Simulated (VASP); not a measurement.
AlGaAs2: single point with LDA

The system is AlGaAs2.

```
Al Ga As
1.0
     2.00566    1.15797    6.54588
    -2.00566    1.15797    6.54588
     0.00000   -2.31594    6.54588
Al Ga As
1 1 2
Direct
  0.99721 0.99721 0.99721
  0.50015 0.50015 0.50015
  0.12542 0.12542 0.12542
  0.62559 0.62559 0.62559
```

| Item | Value |
| --- | --- |
| Program | VASP 6.6.1 |
| Task | single point |
| Functional | LDA |
| Potentials or basis | VASP PAW LDA potentials, release 64 (Al, Ga_d, As) |
| Cutoff | 500 eV |
| k mesh | 12 × 12 × 12 |
| Occupations | fermi-dirac, width 0.05 eV |
| Spin | no spin polarisation |

```yaml
Pressure: -1.7 GPa
Largest_force: 0.552 eV/Å
Band_gap_on_the_k_mesh: 0.67 eV
```

Forces on the atoms (eV/Å):
```
Al   0.000  0.000  0.552
Ga   0.000  0.000 -0.001
As   0.000  0.000 -0.289
As   0.000  0.000 -0.263
```

Stress tensor (GPa, compression positive):
```
-1.24  0.00  0.00
 0.00 -1.24  0.00
 0.00  0.00 -2.53
```

Levels at points of the mesh, in eV from the valence-band top:
```tsv
k point	band 9	band 10	band 11	band 12	band 13	band 14	band 15	band 16	band 17	band 18
(0.00, 0.00, 0.00)	-1.15	-1.15	-0.11	-0.11	0.00	0.67	1.59	3.81	3.88	3.88
(0.50, 0.00, 0.00)	-5.45	-3.11	-2.88	-2.07	-1.83	2.00	2.29	4.71	4.80	5.95
(0.50, 0.50, 0.00)	-5.89	-2.55	-2.47	-1.13	-0.99	1.17	1.26	1.94	4.45	4.61
(0.50, 0.50, 0.50)	-3.47	-0.94	-0.94	-0.48	-0.48	1.41	2.04	4.45	4.45	4.67
```

Run time: 19 min on 1 thread of AMD EPYC 9755 128-Core Processor, with other jobs on the host, peak memory 0.53 GiB.

Caveat: semilocal functionals underestimate gaps, and a narrow one can read as zero. A k mesh can miss the band edges.
